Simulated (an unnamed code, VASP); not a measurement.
Cs in VASP and in the unnamed code

```
Cs
1.0
     0.00000    3.87697    3.87697
     3.87697    0.00000    3.87697
     3.87697    3.87697    0.00000
Cs
1
Cartesian
  0.0000 0.0000 0.0000
```

Alike in both runs: functional PBE; k mesh 10 × 10 × 10; occupations fermi-dirac, width 0.05 eV; no spin polarisation.

The unnamed code relaxed the structure, and its values are those at the end. VASP's run is a single point on that final structure, the one shown.

|  | VASP | unnamed code |
| --- | --- | --- |
| version | VASP 6.6.1 | unnamed code |
| potentials or method | VASP PAW PBE potentials, release 64 (Cs_sv) | PAW with the unnamed code's default frozen-core files, scalar-relativistic |
| plane-wave cutoff (eV) | 520 | 420 |
| valence electrons in the cell | 9 | 9 |

|  | VASP | unnamed code | unnamed code less VASP |
| --- | --- | --- | --- |
| pressure (GPa) | 0.0 | 0.0 | +0.01 |

Neither program's run includes spin-orbit coupling.

Cost of the runs:

- unnamed code: 6.2 s of wall time on 1 thread of an Arm Neoverse V1, started by `dft run input.yaml --threads 1 --pin off --max-ram 2048MiB --backend cpu --events-out ev --progress --plain --runs-dir out`.

Each time is that of a single run on a shared host, so it is rough. The unnamed code's time covers its whole relaxation, of 2 steps. The unnamed code was a development build. These times show the scale of the cost.
